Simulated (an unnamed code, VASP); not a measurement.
# Ti3AlB3: VASP beside the unnamed code

```xyz
7
Lattice="3.1790 0.0000 0.0000 0.0000 3.1790 0.0000 0.0000 0.0000 8.7056" Properties=species:S:1:pos:R:3 pbc="T T T"
Ti    1.5895    1.5895    2.2504
Ti    1.5895    1.5895    6.4552
Ti    0.0000    0.0000    0.0000
Al    0.0000    0.0000    4.3528
B     0.0000    0.0000    2.2768
B     0.0000    0.0000    6.4288
B     1.5895    1.5895    0.0000
```

Change from the starting cell: species swapped into the Ca3BN3 type (P4/mmm, No. 123).

Alike in both runs: functional PBE; k mesh 5 × 5 × 2; occupations gaussian, width 0.2 eV; no spin polarisation.

The unnamed code relaxed the structure, and its values are those at the end. VASP's run is a single point on that final structure, the one shown.

```csv
,VASP,unnamed code
version,VASP 6.6.1,unnamed code
potentials or method,"VASP PAW PBE potentials, release 64 (Ti_sv, Al, B), cutoff 500 eV","scalar-relativistic, plane waves, PAW"
valence electrons in the cell,48,48
```

```csv
,VASP,unnamed code,unnamed code less VASP
gap on the k mesh at the Fermi level (eV),none,none,-
pressure (GPa),0.0,0.1,+0.02
```

A gap of «none» marks a metal or a gap that the smearing closes. With one functional, cell and mesh, what is left measures potentials, basis and numerics.

The k mesh is coarse, so the values compare programs but aren't converged.

Time and hardware:

- unnamed code: 19 s of wall time on 1 thread of an Intel Xeon Platinum 8488C (Sapphire Rapids), started by `dft run input.yaml --threads 1 --pin off --max-ram 2560MiB --backend cpu --events-out ev --progress --plain --runs-dir out`.

Each time is that of a single run on a host shared with other jobs, which can slow it. The unnamed code's time covers its whole relaxation, of 10 steps. The unnamed code was a development build. These times show the scale of the cost.
